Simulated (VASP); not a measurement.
A run of VASP 6.6.1 is set up as follows.

POSCAR

```
B2Ir2Rh
1.0
    0.0000000000      2.9428465300      0.0000000000
    2.9428465300      0.0000000000      0.0000000000
    1.4714227600      1.4714227600     -6.2672668600
Ir B Rh
2 2 1
Direct
    0.3734700000      0.3734700000      0.2530600000
    0.6265300000      0.6265300000      0.7469400000
    0.7500000000      0.2500000000      0.5000000000
    0.2500000000      0.7500000000      0.5000000000
    0.0000000000      0.0000000000      0.0000000000
```

Contents of INCAR.step1:

```
SYSTEM = B2Ir2Rh
ALGO = Normal
EDIFF = 1E-4
ENCUT = 600
GGA = PE
ISMEAR = 1
LASPH = .True.
LCHARG = .False.
LREAL = .False.
LWAVE = .True.
NELM = 100
PREC = Accurate
SIGMA = 0.1901
```

Contents of INCAR.step2:

```
SYSTEM = B2Ir2Rh
ALGO = Normal
EDIFF = 1E-6
EDIFFG = -0.01
ENCUT = 600
IBRION = 2
ISIF = 3
ISMEAR = 1
ISTART = 1
LASPH = .True.
LCHARG = .False.
LMIXTAU = .True.
LREAL = .False.
LWAVE = .False.
METAGGA = R2SCAN
NELM = 100
NSW = 60
PREC = Accurate
SIGMA = 0.1901
```

KPOINTS

```
k-points
0
Gamma
  6 6 6
  0 0 0
```

Potentials or basis: VASP PAW PBE potentials, release 64 (Ir, B, Rh_pv).

Launch:

```bash
$ cat potpaw_PBE.64/Ir/POTCAR potpaw_PBE.64/B/POTCAR potpaw_PBE.64/Rh_pv/POTCAR > POTCAR
$ cp INCAR.step1 INCAR
$ mpirun -np 1 vasp_std > vasp.out
$ cp INCAR.step2 INCAR
$ mpirun -np 1 vasp_std > vasp.out
```

Estimate the relaxed volume.

11.35 Å³/atom.

Predict the space group after relaxing (to 0.1 Å).

I4/mmm (No. 139).

Predict the band gap on the k mesh.

zero (an odd number of electrons rules out a gap without spin polarisation).

Final structure:
```cif
data_structure
_symmetry_space_group_name_H-M 'P 1'
_symmetry_Int_Tables_number 1
_cell_length_a 2.8253
_cell_length_b 2.8253
_cell_length_c 7.3863
_cell_angle_alpha 78.974
_cell_angle_beta 78.974
_cell_angle_gamma 90.000
_cell_volume 56.76
loop_
_atom_site_label
_atom_site_type_symbol
_atom_site_fract_x
_atom_site_fract_y
_atom_site_fract_z
_atom_site_occupancy
Ir1 Ir 0.36216 0.36216 0.27567 1
Ir2 Ir 0.63784 0.63784 0.72433 1
B1 B 0.75000 0.25000 0.50000 1
B2 B 0.25000 0.75000 0.50000 1
Rh1 Rh 0.00000 0.00000 0.00000 1
```

Caveat: the k points lie up to 0.38 Å⁻¹ apart in the final cell, too coarse for converged energies and pressures of a metal; the PAW data sets were made with another functional, which shifts forces and pressure a little; spin-orbit coupling is left out, which moves the levels of the heavy elements.

The r2SCAN cell relaxation behind this (5 atoms in its input) needed 20 min of wall time on one MPI rank of Intel Xeon Platinum 8488C (Sapphire Rapids). The host was shared, so the time is rough.
